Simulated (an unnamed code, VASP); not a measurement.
# CsSnBr3 in VASP and in the unnamed code

The input INCAR:

```
PREC = Accurate
ENCUT = 400
EDIFF = 1E-8
ISMEAR = 0
SIGMA = 0.01
LREAL = F
LASPH = T
NELM = 120
ALGO = Normal
ISIF = 2
LWAVE = F
LCHARG = F
GGA = PE
LEFG = T
NBANDS = 30
GGA_COMPAT = F
```

The input KPOINTS:

```
Automatic mesh
0
Gamma
  6 6 6
```

POSCAR

```
CsSnBr3
1.0
    5.7956000000      0.0000000000      0.0000000000
    0.0000000000      5.7956000000      0.0000000000
    0.0000000000      0.0000000000      5.7956000000
Cs Sn Br
1 1 3
Direct
    0.0000000000      0.0000000000      0.0000000000
    0.5000000000      0.5000000000      0.5000000000
    0.5000000000      0.0000000000      0.5000000000
    0.5000000000      0.5000000000      0.0000000000
    0.0000000000      0.5000000000      0.5000000000
```

Input for the unnamed code:

```yaml
crystal:
  lattice:
    - [5.7956, 0.0, 0.0]
    - [0.0, 5.7956, 0.0]
    - [0.0, 0.0, 5.7956]
  atoms:
    - { symbol: Cs, position: [0.0, 0.0, 0.0] }
    - { symbol: Sn, position: [0.5, 0.5, 0.5] }
    - { symbol: Br, position: [0.5, 0.0, 0.5] }
    - { symbol: Br, position: [0.5, 0.5, 0.0] }
    - { symbol: Br, position: [0.0, 0.5, 0.5] }
scf:
  occupations: { method: fixed }
output:
  forces: false
  stress: false
  eigenvalues: true
  efg: { contact_densities: true }
  populations: true
kpoints:
  mp_grid: { grid: [6, 6, 6] }
hamiltonian:
  xc: pbe
  pseudopotentials: { kind: paw, paw: { folder: soft_1 } }
```

Alike in both runs: task electric field gradients; functional PBE; k mesh 6 × 6 × 6; no spin polarisation.

|  | VASP | unnamed code |
| --- | --- | --- |
| version | VASP 6.6.1 | unnamed code |
| potentials or method | VASP PAW PBE potentials, release 64 (Cs_sv, Sn_d, Br) | scalar-relativistic, plane waves, PAW |
| plane-wave cutoff (eV) | 400 | 420 |
| occupations | gaussian, width 0.01 eV | fixed |
| valence electrons in the cell | 44 | 44 |

VASP gave:

* gap on the k mesh at the Fermi level (eV): 0.38
* least direct gap on the mesh (eV): 0.38
* size of Vzz on the site where it differs most (V/Å²): 228.0

What did the unnamed code give for the same quantities?

gap on the k mesh at the Fermi level (eV): 0.39; least direct gap on the mesh (eV): 0.39; size of Vzz on the site where it differs most (V/Å²): 237.4.

Spin-orbit coupling is off throughout.

How long it took:

- unnamed code: 1.2 s of wall time on 8 threads of an AMD EPYC 9R45 (Zen 5), started by `dft run input.yaml --threads 8 --pin off --max-ram 32768MiB --backend cpu --events-out ev --progress --plain --runs-dir out`.

Each time is that of a single run on a shared host, so it is rough. A time includes anything else that the run computed. The unnamed code was a development build. These times show the scale of the cost.
